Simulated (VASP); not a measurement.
# Ta7Si12 in VASP: single point with PBE

Aim: the single point of Ta7Si12 with PBE.

Program: VASP 6.6.1. These are calculated values, not measurements. Logs are shortened: lines on timing, memory, paths and dates and some standing lists are left out, and cuts for length are marked.

## Step 1: The cell of the first run

The cell holds a slab with vacuum, 19 atoms: a = 4.806 Å, b = 6.597 Å, c = 23.324 Å, α = 90.00°, β = 90.00°, γ = 90.00°.

## Step 2: Single point, PBE

Contents of INCAR:

```
SYSTEM = Ta7Si12
PREC = Accurate ; ENCUT = 520
EDIFF = 1E-6 ; ISMEAR = 0
SIGMA = 0.1 ; LREAL = Auto
LASPH = .TRUE. ; NELM = 60
ALGO = Normal ; ISIF = 2
LWAVE = .FALSE. ; LCHARG = .TRUE.
LDIPOL = .TRUE. ; IDIPOL = 3
DIPOL = 0.5 0.5 0.500 ; GGA = PE
LELF = .TRUE. ; LVHAR = .TRUE.
LVACPOTAV = .TRUE. ; NBANDS = 78
```

Contents of KPOINTS:

```
Automatic mesh
0
G
  7 6 1
  0 0 0
```

Contents of POSCAR:

```
Ta7Si12
1.0
    4.8056401735      0.0000000000      0.0000000000
    0.0000000000      6.5971690279      0.0000000000
    0.0000000000      0.0000000000     23.3236129434
Ta Si
7 12
Direct
    0.0000000000      0.6666666667      0.3215625306
    0.7500000000      0.0000000000      0.4107812653
    0.2500000000      0.3333333333      0.4107812653
    0.5000000000      0.6666666667      0.5000000000
    0.2500000000      0.0000000000      0.5892187347
    0.7500000000      0.3333333333      0.5892187347
    0.0000000000      0.6666666667      0.6784374694
    0.2616281677      0.0000000000      0.3499188416
    0.7383718323      0.3333333333      0.3499188416
    0.5000000000      0.6666666667      0.3782751526
    0.0000000000      0.6666666667      0.4432873779
    0.7616281677      0.3333333333      0.4716436890
    0.2383718323      0.0000000000      0.4716436890
    0.7616281677      0.0000000000      0.5283563110
    0.2383718323      0.3333333333      0.5283563110
    0.0000000000      0.6666666667      0.5567126221
    0.5000000000      0.6666666667      0.6217248474
    0.2616281677      0.3333333333      0.6500811584
    0.7383718323      0.0000000000      0.6500811584
```

Potentials or basis: VASP PAW PBE potentials, release 64 (Ta_pv, Si).

Command:

```bash
> cat potpaw_PBE.64/Ta_pv/POTCAR potpaw_PBE.64/Si/POTCAR > POTCAR
> mpirun -np 1 vasp_std > vasp.out
```

OUTCAR:

```text
SYSTEM = Ta7Si12
   PREC = Accurate
   ENCUT = 520
   EDIFF = 1E-6
   ISMEAR = 0
   LREAL = Auto
   LASPH = .TRUE.
   NELM = 60
   ISIF = 2
   GGA = PE

 ion  position               nearest neighbor table
   1  0.000  0.667  0.322-   8 2.62   9 2.62  10 2.74  10 2.74  11 2.84   2 3.26   3 3.26
   2  0.750  0.000  0.411-  11 2.62  12 2.62   9 2.62  10 2.62  14 2.74  13 2.74   8 2.74  13 2.84
                             8 2.84   4 3.26   1 3.26   3 3.26   3 3.26
   3  0.250  0.333  0.411-  13 2.62   8 2.62  11 2.62  10 2.62  15 2.74  12 2.74   9 2.74  12 2.84
                             9 2.84   2 3.26   2 3.26   4 3.26   1 3.26
   4  0.500  0.667  0.500-  13 2.62  14 2.62  12 2.62  15 2.62  11 2.74  16 2.74  11 2.74  16 2.74
                            10 2.84  17 2.84   2 3.26   5 3.26   3 3.26   6 3.26
   5  0.250  0.000  0.589-  16 2.62  15 2.62  18 2.62  17 2.62  13 2.74  14 2.74  19 2.74  14 2.84
                            19 2.84   4 3.26   7 3.26   6 3.26   6 3.26
   6  0.750  0.333  0.589-  14 2.62  19 2.62  16 2.62  17 2.62  12 2.74  15 2.74  18 2.74  15 2.84
                            18 2.84   5 3.26   5 3.26   4 3.26   7 3.26
   7  0.000  0.667  0.678-  19 2.62  18 2.62  17 2.74  17 2.74  16 2.84   5 3.26   6 3.26
   8  0.262  0.000  0.350-  10 2.57   1 2.62   3 2.62   2 2.74   2 2.84  13 2.84
   9  0.738  0.333  0.350-  10 2.57   2 2.62   1 2.62   3 2.74   3 2.84  12 2.84
  10  0.500  0.667  0.378-   8 2.57   9 2.57   2 2.62   3 2.62   1 2.74   1 2.74   4 2.84  11 2.84
                            11 2.84
  11  0.000  0.667  0.443-  13 2.57  12 2.57   2 2.62   3 2.62  16 2.65   4 2.74   4 2.74   1 2.84
                            10 2.84  10 2.84
  12  0.762  0.333  0.472-  14 2.57  11 2.57   2 2.62   4 2.62  15 2.65   6 2.74   3 2.74   3 2.84
                            15 2.84   9 2.84
  13  0.238  0.000  0.472-  15 2.57  11 2.57   4 2.62   3 2.62  14 2.65   5 2.74   2 2.74   2 2.84
                            14 2.84   8 2.84
  14  0.762  0.000  0.528-  12 2.57  16 2.57   4 2.62   6 2.62  13 2.65   2 2.74   5 2.74   5 2.84
                            13 2.84  19 2.84
  15  0.238  0.333  0.528-  13 2.57  16 2.57   5 2.62   4 2.62  12 2.65   3 2.74   6 2.74   6 2.84
                            12 2.84  18 2.84
  16  0.000  0.667  0.557-  14 2.57  15 2.57   5 2.62   6 2.62  11 2.65   4 2.74   4 2.74   7 2.84
                            17 2.84  17 2.84
  17  0.500  0.667  0.622-  19 2.57  18 2.57   5 2.62   6 2.62   7 2.74   7 2.74   4 2.84  16 2.84
                            16 2.84
  18  0.262  0.333  0.650-  17 2.57   5 2.62   7 2.62   6 2.74   6 2.84  15 2.84
  19  0.738  0.000  0.650-  17 2.57   7 2.62   6 2.62   5 2.74   5 2.84  14 2.84

  LATTYP: Found a simple orthorhombic cell.
 ALAT       =     4.8056401735
 B/A-ratio  =     1.3727971279
 C/A-ratio  =     4.8533831293

  Lattice vectors:

 A1 = (   4.8056401735,   0.0000000000,   0.0000000000)
 A2 = (   0.0000000000,   6.5971690279,   0.0000000000)
 A3 = (   0.0000000000,   0.0000000000,  23.3236129434)

Analysis of symmetry for initial positions (statically):
=====================================================================
 Subroutine PRICEL returns:
 Original cell was already a primitive cell.

 Routine SETGRP: Setting up the symmetry group for a
 simple orthorhombic supercell.

 Subroutine GETGRP returns: Found  4 space group operations
 (whereof  2 operations were pure point group operations)
 out of a pool of  8 trial point group operations.

The static configuration has the point symmetry C_2 .
 The point group associated with its full space group is D_2 .

Analysis of symmetry for dynamics (positions and initial velocities):
=====================================================================
 Subroutine PRICEL returns:
 Original cell was already a primitive cell.

 Routine SETGRP: Setting up the symmetry group for a
 simple orthorhombic supercell.

 Subroutine GETGRP returns: Found  4 space group operations
 (whereof  2 operations were pure point group operations)
 out of a pool of  8 trial point group operations.

The dynamic configuration has the point symmetry C_2 .
 The point group associated with its full space group is D_2 .

 Subroutine INISYM returns: Found  4 space group operations
 (whereof  2 operations are pure point group operations),
 and found     1 'primitive' translations

----------------------------------------------------------------------------------------

                                     Primitive cell

  volume of cell :     739.4430

[... 62 lines left out ...]
     0.029726974  0.000000000  0.000000000     0.142857143  0.000000000  0.000000000
     0.000000000  0.025263362  0.000000000     0.000000000  0.166666667  0.000000000
     0.000000000  0.000000000  0.042875004     0.000000000  0.000000000  1.000000000

  Length of vectors
     0.029726974  0.025263362  0.042875004

  Shift w.r.t. Gamma in fractional coordinates (k-lattice)
     0.000000000  0.000000000  0.000000000

 Subroutine IBZKPT returns following result:
 ===========================================

 Found     16 irreducible k-points:

 Following reciprocal coordinates:
            Coordinates               Weight
  0.000000  0.000000  0.000000      1.000000
  0.142857  0.000000  0.000000      2.000000
  0.285714  0.000000  0.000000      2.000000
  0.428571  0.000000  0.000000      2.000000
  0.000000  0.166667  0.000000      2.000000
  0.142857  0.166667  0.000000      4.000000
[... 8 lines left out ...]
  0.285714  0.500000  0.000000      2.000000
  0.428571  0.500000  0.000000      2.000000
   k-points           NKPTS =     16   k-points in BZ     NKDIM =     16   number of bands    NBANDS=     78
   number of dos      NEDOS =    301   number of ions     NIONS =     19
   total plane-waves  NPLWV = 324000
   dimension x,y,z NGX =    36 NGY =   50 NGZ =  180
   dimension x,y,z NGXF=    72 NGYF=  100 NGZF=  360
   ions per type =               7  12
   NGX,Y,Z   is equivalent  to a cutoff of  12.45, 12.60, 12.83 a.u.
   NGXF,Y,Z  is equivalent  to a cutoff of  24.91, 25.20, 25.66 a.u.
 SYSTEM =  Ta7Si12
   PREC   = accura    normal or accurate (medium, high low for compatibility)
   ISTART =      0    job   : 0-new  1-cont  2-samecut
   ICHARG =      2    charge: 1-file 2-atom 10-const
   ISPIN  =      1    spin polarized calculation?
   LNONCOLLINEAR =      F non collinear calculations
   LSORBIT =      F    spin-orbit coupling
   LASPH  =      T    aspherical Exc in radial PAW
   ENCUT  =  520.0 eV  38.22 Ry    6.18 a.u.   8.94 12.27 43.37*2*pi/ulx,y,z
   NELM   =     60;   NELMIN=  2; NELMDL= -5     # of ELM steps
   EDIFF  = 0.1E-05   stopping-criterion for ELM
   LREAL  =      T    real-space projection
   EDIFFG = 0.1E-04   stopping-criterion for IOM
   NSW    =      0    number of steps for IOM
   IBRION =     -1    ionic relax: 0-MD 1-quasi-New 2-CG
   NFREE  =      0    steps in history (QN), initial steepest desc. (CG)
   ISIF   =      2    stress and relaxation
   ISYM   =      2    0-nonsym 1-usesym 2-fastsym
   POTIM  = 0.5000    time-step for ionic-motion
   TEBEG  =    0.0;   TEEND  =   0.0 temperature during run
   PSTRESS=    0.0 pullay stress
   NELECT =     125.0000    total number of electrons
   NUPDOWN=      -1.0000    fix difference up-down
   EMIN   =  10.00;   EMAX   =-10.00  energy-range for DOS
   EFERMI =   0.00;   METHOD = LEGACY
   ISMEAR =     0;   SIGMA  =   0.10  broadening in eV -4-tet -1-fermi 0-gaus
   EFERMI_NEDOS =   21; number of points for ismear=-14 and -15
   IALGO  =     38    algorithm
   IMIX   =      4    mixing-type and parameters
     AMIX     =   0.40;   BMIX     =  1.00
     AMIX_MAG =   1.60;   BMIX_MAG =  1.00
  volume/ion in A,a.u.               =      38.92       262.63
  Fermi-wavevector in a.u.,A,eV,Ry     =   0.905197  1.710575 11.148372  0.819382
  Thomas-Fermi vector in A             =   2.028736
   LORBIT       =      0    0 simple, 1 ext, 2 COOP (PROOUT), +10 PAW based schemes
   GGA     = PE    functional components
   LHFCALC =     F    Hartree Fock is set to
   AEXX    =    0.0000 exact exchange contribution
   IVDW    =     0    specifies the selected vdW correction
   LEPSILON=     F    determine dielectric tensor
   LRPA    =     F    only Hartree local field effects (RPA)
 non-spin polarized calculation
 Gauss-broadening in eV      SIGMA  =   0.10
  energy-cutoff  :      520.00
  volume of cell :      739.44
 maximum number of plane-waves:     19956
 NGX is ok and might be reduce to    36

 number of electron     125.0000002 magnetization

 dipolmoment           0.000000      0.000000      0.000000 electrons x Angstroem

 Free energy of the ion-electron system (eV)
  ---------------------------------------------------
  ext. energy  EPLUGINS =         0.00000000
  ---------------------------------------------------
  free energy    TOTEN  =      -145.95407098 eV

  energy without entropy =     -145.87999351  energy(sigma->0) =     -145.91703225

 E-fermi :   1.2750     XC(G=0):  -5.5879

 val. band max:        1.2605482792   @ k =   0.1429   0.0000   0.0000
 cond. band min:       1.2829820003   @ k =   0.2857   0.3333   0.0000
 fundamental gap:      0.0224337211
 Fermi energy:         1.2749628902

 k-point     1 :       0.0000    0.0000    0.0000
  band No.  band energies     occupation
      1     -33.8264      2.00000
      2     -33.8264      2.00000
      3     -33.5638      2.00000
      4     -33.5638      2.00000
      5     -33.3549      2.00000
      6     -33.3549      2.00000
[... 1221 lines left out ...]
     73       3.0586      0.00000
     74       3.3218      0.00000
 [bands above 74 left out]

------------------------ aborting loop because EDIFF is reached ----------------------------------------

  FORCE on cell =-STRESS in cart. coord.  units (eV):
  Direction    XX          YY          ZZ          XY          YZ          ZX
  --------------------------------------------------------------------------------------
  -------------------------------------------------------------------------------------
  Total      -11.6905119     -9.8864247    -10.8195105      0.0000000      0.0000000      0.0000000
  in kB      -25.3302470    -21.4212671    -23.4430172      0.0000000      0.0000000      0.0000000
  external PRESSURE =     -23.3981771 kB  Pullay stress =       0.0000000 kB

 VOLUME and BASIS-vectors are now :
 -----------------------------------------------------------------------------
  energy-cutoff  :      520.00
  volume of cell :      739.44
      direct lattice vectors                 reciprocal lattice vectors
     4.805640173  0.000000000  0.000000000     0.208088821  0.000000000  0.000000000
     0.000000000  6.597169028  0.000000000     0.000000000  0.151580170  0.000000000
     0.000000000  0.000000000 23.323612943     0.000000000  0.000000000  0.042875004

 POSITION                                       TOTAL-FORCE (eV/Angst)
 -----------------------------------------------------------------------------------
      0.00000      4.39811      7.50000         0.000000     -0.000000      3.105407
      3.60423      0.00000      9.58090         0.202919     -0.229850     -0.174928
      1.20141      2.19906      9.58090        -0.202919      0.229850     -0.174928
      2.40282      4.39811     11.66181         0.000000     -0.000000      0.000000
      1.20141      0.00000     13.74271        -0.202919     -0.229850      0.174928
      3.60423      2.19906     13.74271         0.202919      0.229850      0.174928
[... 11 lines left out ...]
      1.25729      2.19906     15.16224        -0.877103      0.956005      0.489393
      3.54835      0.00000     15.16224         0.877103     -0.956005      0.489393
 -----------------------------------------------------------------------------------
    total drift:                                0.000000     -0.000008     -0.000000

  FREE ENERGIE OF THE ION-ELECTRON SYSTEM (eV)
  ---------------------------------------------------
  free  energy   TOTEN  =      -145.9540709841 eV

  energy  without entropy=     -145.8799935124  energy(sigma->0) =     -145.91703225

 vacuum level on the upper side and lower side of the slab         4.697         4.697
```

It took 21 min on 1 thread of AMD EPYC 9R45 (Zen 5), shared host; peak memory 0.96 GiB.

What came out:

| Quantity | Value |
| --- | --- |
| Free energy | -145.9541 eV |
| Largest force | 3.105 eV/Å |
| Band gap on the k mesh | zero (an odd number of electrons rules out a gap without spin polarisation) |

Forces in eV/Å, atoms in the order of the input:
```
Ta   0.000  0.000  3.105
Ta   0.203 -0.230 -0.175
Ta  -0.203  0.230 -0.175
Ta   0.000  0.000  0.000
Ta  -0.203 -0.230  0.175
Ta   0.203  0.230  0.175
Ta   0.000  0.000 -3.105
Si  -0.877 -0.956 -0.489
Si   0.877  0.956 -0.489
Si   0.000  0.000 -0.954
Si   0.000  0.000 -0.396
Si  -0.014  0.007 -0.127
Si   0.014 -0.007 -0.127
Si  -0.014 -0.007  0.127
Si   0.014  0.007  0.127
Si   0.000  0.000  0.396
Si   0.000  0.000  0.954
Si  -0.877  0.956  0.489
Si   0.877 -0.956  0.489
```

Caveat: spin-orbit coupling is left out, which moves the levels of the heavy elements; an odd number of electrons without spin polarisation forces a metal; a magnetic or distorted state may lie lower.

The gap in the log of VASP goes by the Fermi energy; the results here count the filled bands.